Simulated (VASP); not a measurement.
A run of VASP 6.6.1 is set up as follows.

The input INCAR:

```
PREC = Accurate
ENCUT = 600
EDIFF = 1E-6
ISMEAR = 0
SIGMA = 0.05
LREAL = False
LASPH = True
NELM = 100
ALGO = Normal
ISIF = 4
LWAVE = False
LCHARG = False
GGA = PS
IBRION = 2
NSW = 60
EDIFFG = -0.01
```

Contents of KPOINTS:

```
regular mesh
0
Gamma
  10 10 6
```

Contents of POSCAR:

```
Ac2C
1.0
    3.8582876869     -0.0000000001      0.0000000000
   -1.9291438434      3.3413751520      0.0000000000
    0.0000000000      0.0000000000      7.0174432954
Ac C
2 1
Direct
    0.3333333333      0.6666666667      0.2141258826
    0.6666666667      0.3333333333      0.7858741174
    0.0000000000      0.0000000000      0.0000000000
```

Potentials or basis: VASP PAW PBE potentials, release 64 (Ac, C).

Command:

```console
$ cat potpaw_PBE.64/Ac/POTCAR potpaw_PBE.64/C/POTCAR > POTCAR
$ mpirun -np 1 vasp_std > vasp.out
```

**Question.** Predict the band gap on the k mesh.

**Answer.** Zero (bands 13 and 14 overlap by 0.70 eV).

Step by step:
| step | energy change (eV) | largest force (eV/Å) | pressure (GPa) | volume (Å³) |
| --- | --- | --- | --- | --- |
| 1 | 0.0000 | 0.0520 | -0.39 | 90.47 |
| 2 | -0.0002 | 0.0222 | -0.46 | 90.47 |
| 3 | -0.0002 | 0.0227 | -0.57 | 90.47 |
| 4 | -0.0002 | 0.0032 | -0.51 | 90.47 |
| 5 | -0.0003 | 0.0015 | -0.54 | 90.47 |

Caveat: the PAW data sets were made with another functional, which shifts forces and pressure a little; spin-orbit coupling is left out, which moves the levels of the heavy elements.

The PBEsol cell relaxation behind this (3 atoms in its input) took 5.2 min of wall time on one MPI rank of Intel Xeon 6975P-C (Granite Rapids). The host was shared with other jobs, which can slow a run.
